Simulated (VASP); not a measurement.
# CoSn (P6/mmm) in VASP: single point with PBE

Aim: the single point of CoSn with PBE.

All numbers are computed with VASP 6.6.1; they aren't measurements. Logs are shortened: lines on timing, memory, paths and dates and some standing lists are left out, and cuts for length are marked.

## 1. The cell of the first run

The structure is hexagonal, space group P6/mmm (No. 191). Conventional cell: a = 5.287 Å, b = 5.287 Å, c = 4.257 Å, α = 90.00°, β = 90.00°, γ = 120.00°. Co (site symmetry mmm) has 6 Sn at 2.62 to 2.64 Å and 4 Co at 2.64 Å within 3.5 Å. Sn (site symmetry -6m2) has 6 Co at 2.62 Å and 3 Sn at 3.05 Å within 3.5 Å. Sn (site symmetry 6/mmm) has 6 Co at 2.64 Å within 3.5 Å.

## 2. Single point, PBE

File INCAR:

```
PREC = Accurate ; ENCUT = 520
EDIFF = 1E-7 ; ISMEAR = -1
SIGMA = 0.15 ; LREAL = F
LASPH = T ; NELM = 60
ALGO = Fast ; ISIF = 2
LWAVE = F ; LCHARG = F
GGA = PE ; NBANDS = 44
```

File KPOINTS:

```
regular mesh
0
Gamma
  9 9 8
```

File POSCAR:

```
CoSn
1.0
    5.2874081735      0.0000000000      0.0000000000
   -2.6437040868      4.5790297985      0.0000000000
    0.0000000000      0.0000000000      4.2572326471
Co Sn
3 3
Direct
    0.0000000000      0.5000000000      0.0000000000
    0.5000000000      0.5000000000      0.0000000000
    0.5000000000      0.0000000000      0.0000000000
    0.6666666667      0.3333333333      0.5000000000
    0.3333333333      0.6666666667      0.5000000000
    0.0000000000      0.0000000000      0.0000000000
```

Potentials or basis: VASP PAW PBE potentials, release 64 (Co, Sn_d).

Launch:

```
$ cat potpaw_PBE.64/Co/POTCAR potpaw_PBE.64/Sn_d/POTCAR > POTCAR
$ mpirun -np 1 vasp_std > vasp.out
```

OUTCAR:

```text
PREC = Accurate
   ENCUT = 520
   EDIFF = 1E-7
   ISMEAR = -1
   LREAL = F
   LASPH = T
   NELM = 60
   ISIF = 2
   GGA = PE

 ion  position               nearest neighbor table
   1  0.000  0.500  0.000-   4 2.62   5 2.62   4 2.62   5 2.62   2 2.64   2 2.64   3 2.64   3 2.64
                             6 2.64   6 2.64
   2  0.500  0.500  0.000-   4 2.62   5 2.62   4 2.62   5 2.62   1 2.64   1 2.64   6 2.64   6 2.64
                             3 2.64   3 2.64
   3  0.500  0.000  0.000-   4 2.62   5 2.62   4 2.62   5 2.62   6 2.64   6 2.64   1 2.64   1 2.64
                             2 2.64   2 2.64
   4  0.667  0.333  0.500-   1 2.62   1 2.62   3 2.62   3 2.62   2 2.62   2 2.62   5 3.05   5 3.05
                             5 3.05   6 3.72   6 3.72   6 3.72   6 3.72   6 3.72   6 3.72
   5  0.333  0.667  0.500-   1 2.62   1 2.62   3 2.62   3 2.62   2 2.62   2 2.62   4 3.05   4 3.05
                             4 3.05   6 3.72   6 3.72   6 3.72   6 3.72   6 3.72   6 3.72
   6  0.000  0.000  0.000-   3 2.64   3 2.64   2 2.64   2 2.64   1 2.64   1 2.64   5 3.72   4 3.72
                             5 3.72   4 3.72   4 3.72   5 3.72   5 3.72   4 3.72   5 3.72   5 3.72

  LATTYP: Found a hexagonal cell.
 ALAT       =     5.2874081735
 C/A-ratio  =     0.8051643655

  Lattice vectors:

 A1 = (   5.2874081735,   0.0000000000,   0.0000000000)
 A2 = (  -2.6437040868,   4.5790297985,   0.0000000000)
 A3 = (   0.0000000000,   0.0000000000,   4.2572326471)

Analysis of symmetry for initial positions (statically):
=====================================================================
 Subroutine PRICEL returns:
 Original cell was already a primitive cell.

 Routine SETGRP: Setting up the symmetry group for a
 hexagonal supercell.

 Subroutine GETGRP returns: Found 24 space group operations
 (whereof 24 operations were pure point group operations)
 out of a pool of 24 trial point group operations.

The static configuration has the point symmetry D_6h.

Analysis of symmetry for dynamics (positions and initial velocities):
=====================================================================
 Subroutine PRICEL returns:
 Original cell was already a primitive cell.

 Routine SETGRP: Setting up the symmetry group for a
 hexagonal supercell.

 Subroutine GETGRP returns: Found 24 space group operations
 (whereof 24 operations were pure point group operations)
 out of a pool of 24 trial point group operations.

The dynamic configuration has the point symmetry D_6h.

 Subroutine INISYM returns: Found 24 space group operations
 (whereof 24 operations are pure point group operations),
 and found     1 'primitive' translations

----------------------------------------------------------------------------------------

                                     Primitive cell

  volume of cell :     103.0727

  direct lattice vectors                    reciprocal lattice vectors
     5.287408174  0.000000000  0.000000000     0.189128580  0.109193437  0.000000000
    -2.643704087  4.579029798  0.000000000     0.000000000  0.218386873  0.000000000
     0.000000000  0.000000000  4.257232647     0.000000000  0.000000000  0.234894375

  length of vectors
     5.287408174  5.287408174  4.257232647     0.218386873  0.218386873  0.234894375

  position of ions in fractional coordinates (direct lattice)
     0.000000000  0.500000000  0.000000000
     0.500000000  0.500000000  0.000000000
     0.500000000  0.000000000  0.000000000
     0.666666667  0.333333333  0.500000000
     0.333333333  0.666666667  0.500000000
     0.000000000  0.000000000  0.000000000

  ion indices of the primitive-cell ions
   primitive index   ion index
                 1           1
                 2           2
                 3           3
                 4           4
                 5           5
                 6           6

----------------------------------------------------------------------------------------

 KPOINTS: regular mesh

Automatic generation of k-mesh.
 Grid dimensions read from file:
 generate k-points for:    9    9    8

 Generating k-lattice:

  Cartesian coordinates                     Fractional coordinates (reciprocal lattice)
     0.021014287  0.012132604  0.000000000     0.111111111  0.000000000  0.000000000
     0.000000000  0.024265208  0.000000000     0.000000000  0.111111111  0.000000000
     0.000000000  0.000000000  0.029361797     0.000000000  0.000000000  0.125000000

  Length of vectors
     0.024265208  0.024265208  0.029361797

  Shift w.r.t. Gamma in fractional coordinates (k-lattice)
     0.000000000  0.000000000  0.000000000

 Subroutine IBZKPT returns following result:
 ===========================================

 Found     60 irreducible k-points:

 Following reciprocal coordinates:
            Coordinates               Weight
  0.000000  0.000000  0.000000      1.000000
  0.111111 -0.000000  0.000000      6.000000
  0.222222 -0.000000  0.000000      6.000000
  0.333333 -0.000000  0.000000      6.000000
  0.444444 -0.000000  0.000000      6.000000
  0.111111  0.111111  0.000000      6.000000
[... 16 lines left out ...]
  0.333333  0.222222  0.125000     24.000000
  0.333333  0.333333  0.125000      4.000000
 [... further k-points ...]
   k-points           NKPTS =     60   k-points in BZ     NKDIM =     60   number of bands    NBANDS=     44
   number of dos      NEDOS =    301   number of ions     NIONS =      6
   total plane-waves  NPLWV =  51200
   dimension x,y,z NGX =    40 NGY =   40 NGZ =   32
   dimension x,y,z NGXF=    80 NGYF=   80 NGZF=   64
   ions per type =               3   3
   NGX,Y,Z   is equivalent  to a cutoff of  12.58, 12.58, 12.50 a.u.
   NGXF,Y,Z  is equivalent  to a cutoff of  25.15, 25.15, 24.99 a.u.
 SYSTEM =  unknown system
   PREC   = accura    normal or accurate (medium, high low for compatibility)
   ISTART =      0    job   : 0-new  1-cont  2-samecut
   ICHARG =      2    charge: 1-file 2-atom 10-const
   ISPIN  =      1    spin polarized calculation?
   LNONCOLLINEAR =      F non collinear calculations
   LSORBIT =      F    spin-orbit coupling
   LASPH  =      T    aspherical Exc in radial PAW
   ENCUT  =  520.0 eV  38.22 Ry    6.18 a.u.   9.83  9.83  7.92*2*pi/ulx,y,z
   NELM   =     60;   NELMIN=  2; NELMDL= -5     # of ELM steps
   EDIFF  = 0.1E-06   stopping-criterion for ELM
   LREAL  =      F    real-space projection
   EDIFFG = 0.1E-05   stopping-criterion for IOM
   NSW    =      0    number of steps for IOM
   IBRION =     -1    ionic relax: 0-MD 1-quasi-New 2-CG
   NFREE  =      0    steps in history (QN), initial steepest desc. (CG)
   ISIF   =      2    stress and relaxation
   ISYM   =      2    0-nonsym 1-usesym 2-fastsym
   POTIM  = 0.5000    time-step for ionic-motion
   TEBEG  =    0.0;   TEEND  =   0.0 temperature during run
   PSTRESS=    0.0 pullay stress
   NELECT =      69.0000    total number of electrons
   NUPDOWN=      -1.0000    fix difference up-down
   EMIN   =  10.00;   EMAX   =-10.00  energy-range for DOS
   EFERMI =   0.00;   METHOD = LEGACY
   ISMEAR =    -1;   SIGMA  =   0.15  broadening in eV -4-tet -1-fermi 0-gaus
   EFERMI_NEDOS =   21; number of points for ismear=-14 and -15
   IALGO  =     68    algorithm
   IMIX   =      4    mixing-type and parameters
     AMIX     =   0.40;   BMIX     =  1.00
     AMIX_MAG =   1.60;   BMIX_MAG =  1.00
  volume/ion in A,a.u.               =      17.18       115.93
  Fermi-wavevector in a.u.,A,eV,Ry     =   1.432111  2.706297 27.904752  2.050941
  Thomas-Fermi vector in A             =   2.551774
   LORBIT       =      0    0 simple, 1 ext, 2 COOP (PROOUT), +10 PAW based schemes
   GGA     = PE    functional components
   LHFCALC =     F    Hartree Fock is set to
   AEXX    =    0.0000 exact exchange contribution
   IVDW    =     0    specifies the selected vdW correction
   LEPSILON=     F    determine dielectric tensor
   LRPA    =     F    only Hartree local field effects (RPA)
 non-spin polarized calculation
 RMM-DIIS sequential band-by-band and
  energy-cutoff  :      520.00
  volume of cell :      103.07
 maximum number of plane-waves:      2800
 NGX is ok and might be reduce to    40
   NGX = 19   NGY = 19   NGZ = 15

 number of electron      69.0000022 magnetization

 Free energy of the ion-electron system (eV)
  ---------------------------------------------------
  ext. energy  EPLUGINS =         0.00000000
  ---------------------------------------------------
  free energy    TOTEN  =       -33.40538297 eV

  energy without entropy =      -33.03727349  energy(sigma->0) =      -33.22132823

 E-fermi :   9.7992     XC(G=0): -11.6925

 val. band max:        9.7659926935   @ k =   0.3333   0.2222   0.2500
 cond. band min:       9.8376036294   @ k =   0.3333   0.1111   0.2500
 fundamental gap:      0.0716109359
 Fermi energy:         9.7991911899

 k-point     1 :       0.0000    0.0000    0.0000
  band No.  band energies     occupation
      1     -11.7747      2.00000
      2     -11.6675      2.00000
      3     -11.6675      2.00000
      4     -11.6512      2.00000
      5     -11.6512      2.00000
      6     -11.5527      2.00000
[... 36 lines left out ...]
     43      15.4693      0.00000
     44      16.2107      0.00000

 k-point     2 :       0.1111   -0.0000    0.0000
  band No.  band energies     occupation
      1     -11.7738      2.00000
      2     -11.6685      2.00000
      3     -11.6676      2.00000
      4     -11.6611      2.00000
      5     -11.6568      2.00000
      6     -11.5665      2.00000
[... 36 lines left out ...]
     43      15.1480      0.00000
     44      15.2733      0.00000

 k-point     3 :       0.2222   -0.0000    0.0000
  band No.  band energies     occupation
      1     -11.7715      2.00000
      2     -11.6813      2.00000
      3     -11.6711      2.00000
      4     -11.6710      2.00000
      5     -11.6669      2.00000
      6     -11.5768      2.00000
[... 976 lines left out ...]
     43      15.3205      0.00000
     44      15.8415      0.00000

 k-point    24 :       0.3333    0.3333    0.1250
  band No.  band energies     occupation
      1     -11.7667      2.00000
      2     -11.7396      2.00000
      3     -11.6669      2.00000
      4     -11.6669      2.00000
      5     -11.6322      2.00000
      6     -11.6322      2.00000
[... 36 lines left out ...]
     43      16.2342      0.00000
     44      16.2816      0.00000

 [... further k-points ...]

------------------------ aborting loop because EDIFF is reached ----------------------------------------

  FORCE on cell =-STRESS in cart. coord.  units (eV):
  Direction    XX          YY          ZZ          XY          YZ          ZX
  --------------------------------------------------------------------------------------
  -------------------------------------------------------------------------------------
  Total       -0.0167557     -0.0167557     -0.0853551      0.0000000      0.0000000      0.0000000
  in kB       -0.2604538     -0.2604538     -1.3267730      0.0000000      0.0000000      0.0000000
  external PRESSURE =      -0.6158935 kB  Pullay stress =       0.0000000 kB

 VOLUME and BASIS-vectors are now :
 -----------------------------------------------------------------------------
  energy-cutoff  :      520.00
  volume of cell :      103.07
      direct lattice vectors                 reciprocal lattice vectors
     5.287408174  0.000000000  0.000000000     0.189128580  0.109193437  0.000000000
    -2.643704087  4.579029798  0.000000000     0.000000000  0.218386873  0.000000000
     0.000000000  0.000000000  4.257232647     0.000000000  0.000000000  0.234894375

 POSITION                                       TOTAL-FORCE (eV/Angst)
 -----------------------------------------------------------------------------------
     -1.32185      2.28951      0.00000        -0.000000      0.000000      0.000000
      1.32185      2.28951      0.00000        -0.000000      0.000000      0.000000
      2.64370      0.00000      0.00000        -0.000000      0.000000      0.000000
      2.64370      1.52634      2.12862        -0.000000      0.000000     -0.000000
     -0.00000      3.05269      2.12862         0.000000     -0.000000      0.000000
      0.00000      0.00000      0.00000        -0.000000      0.000000      0.000000
 -----------------------------------------------------------------------------------
    total drift:                               -0.000000      0.000000     -0.000000

  FREE ENERGIE OF THE ION-ELECTRON SYSTEM (eV)
  ---------------------------------------------------
  free  energy   TOTEN  =       -33.4053829723 eV

  energy  without entropy=      -33.0372734856  energy(sigma->0) =      -33.22132823
```

Wall time 6 min (1 thread of Intel Xeon Platinum 8259CL at 2.50GHz (Skylake/Cascade Lake), shared host); peak memory 0.36 GiB.

What came out:

```yaml
Free_energy: -33.4054 eV
Pressure: -0.1 GPa
Band_gap_on_the_k_mesh: zero (an odd number of electrons rules out a gap without spin polarisation)
```

Caveat: spin-orbit coupling is left out, which moves the levels of the heavy elements; the run has no spin polarisation. Spin polarisation is off, so any magnetic state and its effect on volume and gap are missing.
